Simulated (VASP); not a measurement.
# Al3Cu2 (P-3m1) in VASP: notebook

Runs on Al3Cu2. Level: r2SCAN. Tasks: single point.

Program: VASP 6.6.1. These are calculated values, not measurements. Logs are shortened: lines on timing, memory, paths and dates and some standing lists are left out, and cuts for length are marked.

## 1. The cell of the first run

Symmetry: P-3m1, No. 164, trigonal system. Conventional cell: a = 3.774 Å, b = 3.774 Å, c = 4.591 Å, α = 90.00°, β = 90.00°, γ = 120.00°. Al (site symmetry -3m) has 6 Cu at 2.30 Å and 6 Al at 2.71 Å within 3.0 Å. Al (site symmetry 3m) has 5 Cu at 2.25 to 2.35 Å and 6 Al at 2.58 to 2.71 Å within 3.0 Å. Cu (site symmetry 3m) has 8 Al at 2.25 to 2.35 Å and 3 Cu at 2.63 Å within 3.0 Å.

## 2. Single point, r2SCAN (strain -0.080 along x and y, -0.080 along z)

File POSCAR:

```
Al3Cu2
1.0
    3.7736668406      0.0000000000      0.0000000000
   -1.8868334203      3.2680913494      0.0000000000
    0.0000000000      0.0000000000      4.5906724810
Al Cu
3 2
Direct
    0.0000000000      0.0000000000      0.0000000000
    0.3333333333      0.6666666667      0.3501725384
    0.6666666667      0.3333333333      0.6498274616
    0.3333333333      0.6666666667      0.8401683181
    0.6666666667      0.3333333333      0.1598316819
```

File INCAR.step1:

```
SYSTEM = Al3Cu2
ALGO = Normal
EDIFF = 1E-4
ENCUT = 520
GGA = PE
ISMEAR = 0
LASPH = .TRUE.
LCHARG = .FALSE.
LREAL = .FALSE.
LWAVE = .TRUE.
NBANDS = 24
NELM = 100
PREC = Accurate
SIGMA = 0.15
```

File INCAR.step2:

```
SYSTEM = Al3Cu2
ALGO = Normal
EDIFF = 1E-6
ENCUT = 520
ISIF = 2
ISMEAR = 0
ISTART = 1
LASPH = .TRUE.
LCHARG = .FALSE.
LMIXTAU = .TRUE.
LREAL = .FALSE.
LWAVE = .FALSE.
METAGGA = R2SCAN
NBANDS = 24
NELM = 100
PREC = Accurate
SIGMA = 0.15
```

File KPOINTS:

```
k-points
0
G
  12 12 10
  0 0 0
```

Potentials or basis: VASP PAW PBE potentials, release 64 (Al, Cu).

Run with:

```bash
$ cat potpaw_PBE.64/Al/POTCAR potpaw_PBE.64/Cu/POTCAR > POTCAR
$ cp INCAR.step1 INCAR
$ mpirun -np 1 vasp_std > vasp.out
$ cp INCAR.step2 INCAR
$ mpirun -np 1 vasp_std > vasp.out
```

OUTCAR:

```text
SYSTEM = Al3Cu2
   EDIFF = 1E-6
   ENCUT = 520
   ISIF = 2
   ISMEAR = 0
   ISTART = 1
   LASPH = .TRUE.
   LREAL = .FALSE.
   METAGGA = R2SCAN
   NELM = 100
   PREC = Accurate

 ion  position               nearest neighbor table
   1  0.000  0.000  0.000-   4 2.30   5 2.30   5 2.30   4 2.30   5 2.30   4 2.30   2 2.71   3 2.71
                             2 2.71   3 2.71   3 2.71   2 2.71
   2  0.333  0.667  0.350-   4 2.25   4 2.34   5 2.35   5 2.35   5 2.35   3 2.58   3 2.58   3 2.58
                             1 2.71   1 2.71   1 2.71
   3  0.667  0.333  0.650-   5 2.25   5 2.34   4 2.35   4 2.35   4 2.35   2 2.58   2 2.58   2 2.58
                             1 2.71   1 2.71   1 2.71
   4  0.333  0.667  0.840-   2 2.25   1 2.30   1 2.30   1 2.30   2 2.34   3 2.35   3 2.35   3 2.35
                             5 2.63   5 2.63   5 2.63
   5  0.667  0.333  0.160-   3 2.25   1 2.30   1 2.30   1 2.30   3 2.34   2 2.35   2 2.35   2 2.35
                             4 2.63   4 2.63   4 2.63

  LATTYP: Found a hexagonal cell.
 ALAT       =     3.7736668406
 C/A-ratio  =     1.2165017939

  Lattice vectors:

 A1 = (   3.7736668406,   0.0000000000,   0.0000000000)
 A2 = (  -1.8868334203,   3.2680913494,   0.0000000000)
 A3 = (   0.0000000000,   0.0000000000,   4.5906724810)

Analysis of symmetry for initial positions (statically):
=====================================================================
 Subroutine PRICEL returns:
 Original cell was already a primitive cell.

 Routine SETGRP: Setting up the symmetry group for a
 hexagonal supercell.

 Subroutine GETGRP returns: Found 12 space group operations
 (whereof 12 operations were pure point group operations)
 out of a pool of 24 trial point group operations.

The static configuration has the point symmetry D_3d.

Analysis of symmetry for dynamics (positions and initial velocities):
=====================================================================
 Subroutine PRICEL returns:
 Original cell was already a primitive cell.

 Routine SETGRP: Setting up the symmetry group for a
 hexagonal supercell.

 Subroutine GETGRP returns: Found 12 space group operations
 (whereof 12 operations were pure point group operations)
 out of a pool of 24 trial point group operations.

The dynamic configuration has the point symmetry D_3d.

 Subroutine INISYM returns: Found 12 space group operations
 (whereof 12 operations are pure point group operations),
 and found     1 'primitive' translations

----------------------------------------------------------------------------------------

                                     Primitive cell

  volume of cell :      56.6153

  direct lattice vectors                    reciprocal lattice vectors
     3.773666841  0.000000000  0.000000000     0.264994246  0.152994499  0.000000000
    -1.886833420  3.268091349  0.000000000     0.000000000  0.305988999  0.000000000
     0.000000000  0.000000000  4.590672481     0.000000000  0.000000000  0.217833009

  length of vectors
     3.773666841  3.773666841  4.590672481     0.305988999  0.305988999  0.217833009

  position of ions in fractional coordinates (direct lattice)
     0.000000000  0.000000000  0.000000000
     0.333333333  0.666666667  0.350172538
     0.666666667  0.333333333  0.649827462
     0.333333333  0.666666667  0.840168318
     0.666666667  0.333333333  0.159831682

  ion indices of the primitive-cell ions
   primitive index   ion index
                 1           1
                 2           2
                 3           3
                 4           4
                 5           5

----------------------------------------------------------------------------------------

 KPOINTS: k-points

Automatic generation of k-mesh.
 Grid dimensions read from file:
 generate k-points for:   12   12   10

 Generating k-lattice:

  Cartesian coordinates                     Fractional coordinates (reciprocal lattice)
     0.022082854  0.012749542  0.000000000     0.083333333 -0.000000000  0.000000000
     0.000000000  0.025499083  0.000000000     0.000000000  0.083333333  0.000000000
     0.000000000  0.000000000  0.021783301     0.000000000  0.000000000  0.100000000

  Length of vectors
     0.025499083  0.025499083  0.021783301

  Shift w.r.t. Gamma in fractional coordinates (k-lattice)
     0.000000000  0.000000000  0.000000000

 Subroutine IBZKPT returns following result:
 ===========================================

 Found    162 irreducible k-points:

 Following reciprocal coordinates:
            Coordinates               Weight
  0.000000  0.000000  0.000000      1.000000
  0.083333  0.000000  0.000000      6.000000
  0.166667  0.000000  0.000000      6.000000
  0.250000  0.000000  0.000000      6.000000
  0.333333  0.000000  0.000000      6.000000
  0.416667  0.000000  0.000000      6.000000
[... 16 lines left out ...]
  0.166667  0.000000  0.100000      6.000000
  0.000000  0.166667  0.100000      6.000000
 [... further k-points ...]
   k-points           NKPTS =    162   k-points in BZ     NKDIM =    162   number of bands    NBANDS=     24
   number of dos      NEDOS =    301   number of ions     NIONS =      5
   total plane-waves  NPLWV =  28224
   dimension x,y,z NGX =    28 NGY =   28 NGZ =   36
   dimension x,y,z NGXF=    56 NGYF=   56 NGZF=   72
   ions per type =               3   2
   NGX,Y,Z   is equivalent  to a cutoff of  12.34, 12.34, 13.04 a.u.
   NGXF,Y,Z  is equivalent  to a cutoff of  24.67, 24.67, 26.07 a.u.
 SYSTEM =  Al3Cu2
   PREC   = accura    normal or accurate (medium, high low for compatibility)
   ISTART =      1    job   : 0-new  1-cont  2-samecut
   ICHARG =      0    charge: 1-file 2-atom 10-const
   ISPIN  =      1    spin polarized calculation?
   LNONCOLLINEAR =      F non collinear calculations
   LSORBIT =      F    spin-orbit coupling
   LASPH  =      T    aspherical Exc in radial PAW
   ENCUT  =  520.0 eV  38.22 Ry    6.18 a.u.   7.02  7.02  8.54*2*pi/ulx,y,z
   NELM   =    100;   NELMIN=  2; NELMDL=  0     # of ELM steps
   EDIFF  = 0.1E-05   stopping-criterion for ELM
   LREAL  =      F    real-space projection
   EDIFFG = 0.1E-04   stopping-criterion for IOM
   NSW    =      0    number of steps for IOM
   IBRION =     -1    ionic relax: 0-MD 1-quasi-New 2-CG
   NFREE  =      0    steps in history (QN), initial steepest desc. (CG)
   ISIF   =      2    stress and relaxation
   ISYM   =      2    0-nonsym 1-usesym 2-fastsym
   POTIM  = 0.5000    time-step for ionic-motion
   TEBEG  =    0.0;   TEEND  =   0.0 temperature during run
   PSTRESS=    0.0 pullay stress
   NELECT =      31.0000    total number of electrons
   NUPDOWN=      -1.0000    fix difference up-down
   EMIN   =  10.00;   EMAX   =-10.00  energy-range for DOS
   EFERMI =   0.00;   METHOD = LEGACY
   ISMEAR =     0;   SIGMA  =   0.15  broadening in eV -4-tet -1-fermi 0-gaus
   EFERMI_NEDOS =   21; number of points for ismear=-14 and -15
   IALGO  =     38    algorithm
   IMIX   =      4    mixing-type and parameters
     AMIX     =   0.40;   BMIX     =  1.00
     AMIX_MAG =   1.60;   BMIX_MAG =  1.00
  volume/ion in A,a.u.               =      11.32        76.41
  Fermi-wavevector in a.u.,A,eV,Ry     =   1.339319  2.530946 24.405797  1.793776
  Thomas-Fermi vector in A             =   2.467720
   LORBIT       =      0    0 simple, 1 ext, 2 COOP (PROOUT), +10 PAW based schemes
   METAGGA = R2SCAN    functional components
   LHFCALC =     F    Hartree Fock is set to
   AEXX    =    0.0000 exact exchange contribution
   IVDW    =     0    specifies the selected vdW correction
   LEPSILON=     F    determine dielectric tensor
   LRPA    =     F    only Hartree local field effects (RPA)
 non-spin polarized calculation
 Gauss-broadening in eV      SIGMA  =   0.15
  energy-cutoff  :      520.00
  volume of cell :       56.62
 maximum number of plane-waves:      1540
   NGX = 13   NGY = 13   NGZ = 17

 number of electron      31.0000001 magnetization

 Free energy of the ion-electron system (eV)
  ---------------------------------------------------
  ext. energy  EPLUGINS =         0.00000000
  ---------------------------------------------------
  free energy    TOTEN  =       -40.79154664 eV

  energy without entropy =      -40.78155668  energy(sigma->0) =      -40.78655166

 E-fermi :  11.4596     XC(G=0): -12.9864

 val. band max:       11.4429172489   @ k =  -0.0833   0.5000   0.2000
 cond. band min:      11.4662129523   @ k =   0.0000   0.4167   0.2000
 fundamental gap:      0.0232957033
 Fermi energy:        11.4596379656

 k-point     1 :       0.0000    0.0000    0.0000
  band No.  band energies     occupation
      1      -2.3923      2.00000
      2       3.2840      2.00000
      3       4.1652      2.00000
      4       4.4585      2.00000
      5       4.4586      2.00000
      6       4.8471      2.00000
[... 16 lines left out ...]
     23      18.4958      0.00000
     24      18.5612      0.00000

 k-point     2 :       0.0833    0.0000    0.0000
  band No.  band energies     occupation
      1      -2.2892      2.00000
      2       3.3355      2.00000
      3       4.1155      2.00000
      4       4.4946      2.00000
      5       4.5169      2.00000
      6       4.8273      2.00000
[... 16 lines left out ...]
     23      18.1867      0.00000
     24      18.6187      0.00000

 k-point     3 :       0.1667    0.0000    0.0000
  band No.  band energies     occupation
      1      -1.9817      2.00000
      2       3.4721      2.00000
      3       4.0020      2.00000
      4       4.5982      2.00000
      5       4.6101      2.00000
      6       4.7854      2.00000
[... 16 lines left out ...]
     23      18.3503      0.00000
     24      18.8064      0.00000

 k-point     4 :       0.2500    0.0000    0.0000
  band No.  band energies     occupation
      1      -1.4758      2.00000
      2       3.6245      2.00000
      3       3.7905      2.00000
      4       4.5510      2.00000
      5       4.7483      2.00000
      6       4.8311      2.00000
[... 16 lines left out ...]
     23      18.7034      0.00000
     24      19.1061      0.00000

 k-point     5 :       0.3333    0.0000    0.0000
  band No.  band energies     occupation
      1      -0.7841      2.00000
      2       3.2124      2.00000
      3       3.7091      2.00000
      4       4.5079      2.00000
      5       4.8775      2.00000
      6       4.8797      2.00000
[... 16 lines left out ...]
     23      18.5160      0.00000
     24      20.4713      0.00000

 k-point     6 :       0.4167    0.0000    0.0000
  band No.  band energies     occupation
      1       0.0628      2.00000
      2       2.2676      2.00000
      3       3.7003      2.00000
      4       4.5942      2.00000
      5       4.8821      2.00000
      6       4.9350      2.00000
[... 16 lines left out ...]
     23      20.0290      0.00000
     24      22.1902      0.00000
[... 379 lines left out ...]
 k-point    21 :       0.0833    0.0000    0.1000
  band No.  band energies     occupation
      1      -2.2182      2.00000
      2       2.9944      2.00000
      3       4.1705      2.00000
      4       4.4836      2.00000
      5       4.4915      2.00000
      6       4.8420      2.00000
[... 16 lines left out ...]
     23      18.6416      0.00000
     24      18.6793      0.00000

 k-point    22 :       0.0000    0.0833    0.1000
  band No.  band energies     occupation
      1      -2.2181      2.00000
      2       2.9922      2.00000
      3       4.1710      2.00000
      4       4.4825      2.00000
      5       4.4989      2.00000
      6       4.8189      2.00000
[... 16 lines left out ...]
     23      18.6255      0.00000
     24      18.7688      0.00000

 k-point    23 :       0.1667    0.0000    0.1000
  band No.  band energies     occupation
      1      -1.9112      2.00000
      2       3.1812      2.00000
      3       4.0545      2.00000
      4       4.4908      2.00000
      5       4.5902      2.00000
      6       4.8725      2.00000
[... 16 lines left out ...]
     23      18.5375      0.00000
     24      18.7631      0.00000

 k-point    24 :       0.0000    0.1667    0.1000
  band No.  band energies     occupation
      1      -1.9109      2.00000
      2       3.1616      2.00000
      3       4.0425      2.00000
      4       4.5816      2.00000
      5       4.5898      2.00000
      6       4.7771      2.00000
[... 16 lines left out ...]
     23      18.4508      0.00000
     24      18.7748      0.00000

 [... further k-points ...]

------------------------ aborting loop because EDIFF is reached ----------------------------------------

  FORCE on cell =-STRESS in cart. coord.  units (eV):
  Direction    XX          YY          ZZ          XY          YZ          ZX
  --------------------------------------------------------------------------------------
  -------------------------------------------------------------------------------------
  Total       17.5711765     17.5711765     18.3377084      0.0000000      0.0000000      0.0000000
  in kB      497.2529542    497.2529542    518.9453115      0.0000000      0.0000000      0.0000000
  external PRESSURE =     504.4837399 kB  Pullay stress =       0.0000000 kB

 VOLUME and BASIS-vectors are now :
 -----------------------------------------------------------------------------
  energy-cutoff  :      520.00
  volume of cell :       56.62
      direct lattice vectors                 reciprocal lattice vectors
     3.773666841  0.000000000  0.000000000     0.264994246  0.152994499  0.000000000
    -1.886833420  3.268091349  0.000000000     0.000000000  0.305988999  0.000000000
     0.000000000  0.000000000  4.590672481     0.000000000  0.000000000  0.217833009

 POSITION                                       TOTAL-FORCE (eV/Angst)
 -----------------------------------------------------------------------------------
      0.00000      0.00000      0.00000        -0.000000      0.000000      0.000000
     -0.00000      2.17873      1.60753        -0.000000      0.000000      0.277912
      1.88683      1.08936      2.98315        -0.000000     -0.000000     -0.277912
     -0.00000      2.17873      3.85694        -0.000000     -0.000000      0.143047
      1.88683      1.08936      0.73373         0.000000      0.000000     -0.143047
 -----------------------------------------------------------------------------------
    total drift:                               -0.000000      0.000000      0.000000

  FREE ENERGIE OF THE ION-ELECTRON SYSTEM (eV)
  ---------------------------------------------------
  free  energy   TOTEN  =       -40.7915466417 eV

  energy  without entropy=      -40.7815566806  energy(sigma->0) =      -40.78655166
```

Wall time 7.1 min (1 thread of AMD EPYC 9R45 (Zen 5), shared host); peak memory 0.28 GiB.

What came out:

```
Free energy            : -40.7915 eV
Pressure               : 50.4 GPa
Largest force          : 0.278 eV/Å
Band gap on the k mesh : zero (an odd number of electrons rules out a gap without spin polarisation)
```

Forces in eV/Å, atoms in the order of the input:
```
Al   0.000  0.000  0.000
Al   0.000  0.000  0.278
Al   0.000  0.000 -0.278
Cu   0.000  0.000  0.143
Cu   0.000  0.000 -0.143
```

Stress tensor (GPa, compression positive):
```
49.73  0.00  0.00
 0.00 49.73  0.00
 0.00  0.00 51.89
```

Caveat: the cell differs from its parent crystal (strain -0.080 along x and y, -0.080 along z); the cell stands under pressure; the PAW data sets were made with another functional, which shifts forces and pressure a little.

(Part 1 of 2 ends here.)

The gap in the log of VASP goes by the Fermi energy; the results here count the filled bands.